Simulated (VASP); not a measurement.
Set up this calculation in VASP 6.6.1, as the native input.

```yaml
Task: single point
Functional: PBE
Dispersion: D3(BJ)
Potentials_or_basis: VASP PAW PBE potentials, release 64 (B, N)
Cutoff: 520 eV
k_mesh: 12 × 12 × 1
Occupations: gaussian, width 0.05 eV
Spin: no spin polarisation
Dipole_correction: yes
Further_INCAR_settings: ALGO = Normal; EDIFF = 1e-06; NBANDS = 16; NELMDL = -8
```

The structure of BN lies in POSCAR:

```
BN
1.0
    2.5081782805      0.0000000000      0.0000000000
   -1.2540891402      2.1721461081      0.0000000000
    0.0000000000      0.0000000000     17.5000000000
B N
2 2
Direct
    0.3333333333      0.6666666667      0.2571428571
    0.3333333333      0.6666666667      0.5302857143
    0.6666666667      0.3333333333      0.2571428571
    0.0000000000      1.0000000000      0.5302857143
```

These files were run (other wordings do the same):

INCAR

```
SYSTEM = BN
PREC = Accurate
ENCUT = 520
EDIFF = 1E-6
ISMEAR = 0
SIGMA = 0.05
LREAL = .FALSE.
LASPH = .TRUE.
NELM = 120
ALGO = Normal
ISIF = 2
LWAVE = .FALSE.
LCHARG = .TRUE.
LDIPOL = .TRUE.
IDIPOL = 3
DIPOL = 0.5 0.5 0.394
GGA = PE
IVDW = 12
LELF = .TRUE.
LVHAR = .TRUE.
LVACPOTAV = .TRUE.
NBANDS = 16
GGA_COMPAT = .FALSE.
NELMDL = -8
```

KPOINTS

```
regular mesh
0
G
  12 12 1
  0 0 0
```

Potentials or basis: VASP PAW PBE potentials, release 64 (B, N).

Run with:

```console
$ cat potpaw_PBE.64/B/POTCAR potpaw_PBE.64/N/POTCAR > POTCAR
$ mpirun -np 1 vasp_std > vasp.out
```

Results of the run:

```json
{"Largest force": "0.018 eV/Å", "Band gap on the k mesh": "4.45 eV (least direct gap 4.61 eV)", "Dispersion energy per atom": "-0.086 eV"}
```

Run time: 99 s on 1 thread of Intel Xeon 8481C (shared host), peak memory 0.23 GiB.
